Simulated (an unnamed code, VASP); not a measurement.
One calculation of CuO, two programs

```
Cu O
1.0
     2.34185   -1.71130    0.00000
     2.34185    1.71130    0.00000
    -0.85003    0.00000    5.05787
Cu O
2 2
Direct
  0.00000 0.50000 0.00000
  0.50000 0.00000 0.50000
  0.58160 0.41840 0.25000
  0.41840 0.58160 0.75000
```

Alike in both runs: task single point; functional PBE; k mesh 5 × 5 × 3; occupations gaussian, width 0.05 eV; collinear spin; Hubbard terms Cu d U = 4.0 eV.

|  | VASP | unnamed code |
| --- | --- | --- |
| version | VASP 6.6.1 | unnamed code |
| potentials or method | VASP PAW PBE potentials, release 64 (Cu, O) | scalar-relativistic, plane waves, PAW |
| plane-wave cutoff (eV) | 600 | 420 |
| valence electrons in the cell | 34 | 50 |

The unnamed code gave:

```
pressure (GPa)                                                : 8.4
traceless stress, the component that is largest in VASP (GPa) : -0.81
rms of the force components (eV/Å)                            : 0.033
net moment per atom (μB)                                      : 0.47
size of the moment on the site where the two differ most (μB) : 0.59
```

**Question.** Estimate VASP's values.

**Answer.** Pressure (GPa): 4.7; traceless stress, the component that is largest in VASP (GPa): -0.76; rms of the force components (eV/Å): 0.023; net moment per atom (μB): 0.50; size of the moment on the site where the two differ most (μB): 0.66.

Site moments also hang on the region over which each program counts them. The programs project onto different local orbitals, so the same U acts differently, and such runs can settle in different states. Atom by atom the forces differ by 0.010 eV/Å (rms over components). VASP's potentials hold 34 valence electrons a cell and the unnamed code's 50, so a difference there can come from the potentials and not from the codes. The unnamed code's warnings: filled band counts differ across k points, stability check not made.

The k mesh is coarse, so the values compare programs but aren't converged.

Time and hardware:

|  | VASP | unnamed code |
| --- | --- | --- |
| wall time | not given | 23 s |
| run on | 1 core | 4 threads |
| processor | virtual AMD Turin | Arm Neoverse N1 |
| launch command | `mpirun -np 1 vasp_std > vasp.out` | `dft run input.yaml --threads 4 --pin off --max-ram 8192MiB --backend cpu --events-out ev --progress --plain --runs-dir out` |

Each run was timed once on a host shared with other jobs, which can slow it. A time includes anything else that the run computed. The unnamed code was a development build.
